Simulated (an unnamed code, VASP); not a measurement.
**One calculation of Bi, two programs**

```
CELL_PARAMETERS angstrom
0.00000 3.61828 3.61828
3.61828 0.00000 3.61828
3.61828 3.61828 0.00000
ATOMIC_POSITIONS crystal
Bi 0.12500 0.12500 0.12500
Bi 0.87500 0.87500 0.87500
```

Alike in both runs: task single point; functional r2SCAN; k mesh 9 × 9 × 9; occupations fermi-dirac, width 0.1 eV; no spin polarisation.

|  | VASP | unnamed code |
| --- | --- | --- |
| version | VASP 6.6.1 | unnamed code |
| potentials or method | VASP PAW PBE potentials, release 64 (Bi_d) | plane waves (500 eV) with PAW, scalar-relativistic |
| plane-wave cutoff (eV) | 550 | 500 |
| valence electrons in the cell | 30 | 30 |

```csv
,VASP,unnamed code,unnamed code less VASP
pressure (GPa),-0.1,0.0,+0.04
```

VASP's potentials were made for PBE, not for r2SCAN.

Spin-orbit coupling is off throughout.

Cost of the runs:

- unnamed code: 20 s of wall time on 1 thread of an Intel Xeon Platinum 8259CL (Skylake/Cascade Lake), started by `dft run input.yaml --threads 1 --pin off --max-ram 3584MiB --backend cpu --events-out ev --progress --plain --runs-dir out`.

Each time is that of a single run on a shared host, so it is rough. A time includes anything else that the run computed. The unnamed code was a development build.
